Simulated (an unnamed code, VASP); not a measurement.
## Mo in VASP and in the unnamed code

```
CELL_PARAMETERS angstrom
1.37117 -2.37493 0.00000
0.00000 0.00000 -2.49207
8.22701 4.74986 0.00000
ATOMIC_POSITIONS crystal
Mo 0.00000 0.50000 0.00000
Mo 0.50000 0.50000 0.25000
Mo 0.00000 0.50000 0.50000
Mo 0.50000 0.50000 0.75000
```

Alike in both runs: task single point; functional PBEsol; k mesh 21 × 23 × 7; occupations gaussian, width 0.15 eV; no spin polarisation.

|  | VASP | unnamed code |
| --- | --- | --- |
| version | VASP 6.6.1 | unnamed code |
| potentials or method | VASP PAW PBE potentials, release 64 (Mo_sv) | scalar-relativistic, plane waves, PAW |
| plane-wave cutoff (eV) | 520 | 420 |
| valence electrons in the cell | 56 | 56 |

|  | VASP | unnamed code | unnamed code less VASP |
| --- | --- | --- | --- |
| gap on the k mesh at the Fermi level (eV) | none | none | - |
| pressure (GPa) | 0.8 | 0.2 | -0.59 |
| traceless stress, the component that is largest in VASP (GPa) | -0.35 | -0.58 | -0.235 |

VASP's potentials were made for PBE, not for PBEsol. A gap of «none» marks a metal or a gap that the smearing closes.

Run times:

- unnamed code: 29 s of wall time on 2 threads of an Arm Neoverse V2, started by `dft run input.yaml --threads 2 --pin off --max-ram 5120MiB --backend cpu --events-out ev --progress --plain --runs-dir out`.

Each run was timed once on a shared host, so it is rough. A time includes anything else that the run computed. The unnamed code was a development build. These times show the scale of the cost.
